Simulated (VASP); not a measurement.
Crystal: Se.

```
Se
1.0
     4.36620    0.00000    0.00000
    -2.18310    3.78124    0.00000
     0.00000    0.00000    4.95360
Se
3
Direct
  0.22540 0.00000 0.33333
  0.00000 0.22540 0.66667
  0.77460 0.77460 0.00000
```

* Program: VASP 6.6.1
* Task: relaxation of cell and atoms
* Functional: LDA
* Potentials or basis: VASP PAW LDA potentials, release 64 (Se)
* Cutoff: 500 eV
* k mesh: 6 × 6 × 4
* Occupations: fermi-dirac, width 0.02 eV
* Spin: no spin polarisation

At the start: pressure -1.1 GPa; volume 27.26 Å³/atom.

Where does the relaxation end?

Over 16 steps the energy falls by 50.5 meV/atom and the volume is 23.10 Å³/atom (-15.3 %); space group P3_121 (No. 152, to 0.1 Å) before and after.

The path:
| step | energy change (eV) | largest force (eV/Å) | pressure (GPa) | volume (Å³) |
| --- | --- | --- | --- | --- |
| 1 | 0.0000 | 0.2635 | -1.06 | 81.78 |
| 2 | -0.0285 | 0.3201 | -0.57 | 79.66 |
| 3 | -0.0843 | 0.5063 | 1.62 | 73.46 |
| 4 | 0.0845 | 0.8534 | 11.12 | 61.85 |
| 5 | -0.0785 | 0.6387 | 2.76 | 71.89 |
| 6 | -0.0876 | 0.5882 | 2.62 | 71.60 |
| 7 | -0.1106 | 0.4505 | 2.24 | 70.73 |
| 8 | -0.1380 | 0.2253 | 1.77 | 68.98 |
| 9 | -0.1245 | 0.0749 | 1.98 | 65.47 |
| 10 | -0.1430 | 0.1043 | 1.72 | 67.65 |
| 11 | -0.1479 | 0.0649 | 1.06 | 68.36 |
| 12 | -0.1508 | 0.0054 | -0.04 | 69.62 |
| 13 | -0.1508 | 0.0008 | 0.05 | 69.51 |
| 14 | -0.1510 | 0.0005 | 0.05 | 69.49 |
| 15 | -0.1512 | 0.0002 | 0.03 | 69.42 |
| 16 | -0.1514 | 0.0017 | -0.01 | 69.30 |

Final structure:
```
CELL_PARAMETERS angstrom
3.95373 0.00000 0.00000
-1.97686 3.42403 0.00000
0.00000 0.00000 5.11889
ATOMIC_POSITIONS crystal
Se 0.25568 0.00000 0.33333
Se 0.00000 0.25568 0.66667
Se 0.74432 0.74432 0.00000
```

Caveat: the volume moved by over 15 % at a fixed basis, so the end points are rough.

The LDA cell relaxation behind this (3 atoms in its input) took 1.7 min (wall time) on one MPI rank of Intel Xeon 8481C. Launch command: `mpirun -np 1 vasp_std > vasp.out`. The host was shared with other jobs, which can slow a run.
